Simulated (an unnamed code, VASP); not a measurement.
# Two plane-wave programs on Al

```xyz
8
Lattice="4.4372 0.0000 0.0000 -2.2186 3.8427 0.0000 0.0000 0.0000 10.7001" Properties=species:S:1:pos:R:3 pbc="T T T"
Al    0.0000    0.0000    1.3730
Al    0.0000    0.0000    6.7231
Al    0.0000    0.0000    3.9771
Al    0.0000    0.0000    9.3271
Al    0.0000    2.5618    0.0495
Al    2.2186    1.2809    5.3996
Al    0.0000    2.5618    5.3006
Al    2.2186    1.2809   10.6506
```

Alike in both runs: functional PBE; k mesh 12 × 12 × 4; occupations gaussian, width 0.1 eV; no spin polarisation.

The unnamed code relaxed the structure, and its values are those at the end. VASP's run is a single point on that final structure, the one shown.

```csv
,VASP,unnamed code
version,VASP 6.6.1,unnamed code
potentials or method,"VASP PAW PBE potentials, release 64 (Al)","scalar-relativistic, plane waves, PAW"
plane-wave cutoff (eV),520,420
valence electrons in the cell,24,24
```

```csv
,VASP,unnamed code,unnamed code less VASP
gap on the k mesh at the Fermi level (eV),none,none,-
pressure (GPa),0.0,0.0,+0.03
```

A gap of «none» marks a metal or a gap that the smearing closes.
